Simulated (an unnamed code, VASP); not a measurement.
**Two plane-wave programs on TaW2**

```
Ta W
1.0
     0.00000    2.28909    6.81020
     1.60752    0.00000    6.81020
     1.60752    2.28909    0.00000
Ta W
1 2
Cartesian
  0.0000 0.0000 0.0000
  1.6075 2.2891 9.1134
  1.6075 2.2891 4.5070
```

Alike in both runs: task single point; functional PBEsol; k mesh 18 × 18 × 18; occupations gaussian, width 0.1 eV; no spin polarisation.

|  | VASP | unnamed code |
| --- | --- | --- |
| version | VASP 6.6.1 | unnamed code |
| potentials or method | VASP PAW PBE potentials, release 64 (Ta_pv, W_sv) | scalar-relativistic, plane waves, PAW |
| plane-wave cutoff (eV) | 520 | 420 |
| valence electrons in the cell | 39 | 41 |

|  | VASP | unnamed code | unnamed code less VASP |
| --- | --- | --- | --- |
| gap on the k mesh at the Fermi level (eV) | none | none | - |
| pressure (GPa) | -7.6 | -8.0 | -0.42 |
| rms of the force components (eV/Å) | 0.015 | 0.020 | +0.0053 |

VASP's potentials were made for PBE, not for PBEsol. Atom by atom the forces differ by 0.005 eV/Å (rms over components). A gap of «none» marks a metal or a gap that the smearing closes. VASP's potentials hold 39 valence electrons a cell and the unnamed code's 41, so a difference there can come from the potentials and not from the codes.

Neither program's run includes spin-orbit coupling.

How long it took:

- unnamed code: 173 s of wall time on 1 thread of an Arm Neoverse V2, started by `dft run input.yaml --threads 1 --pin off --max-ram 3072MiB --backend cpu --events-out ev --progress --plain --runs-dir out`.

Each run was timed once on a shared host, so it is rough. A time includes anything else that the run computed. The unnamed code was a development build. These times show the scale of the cost.
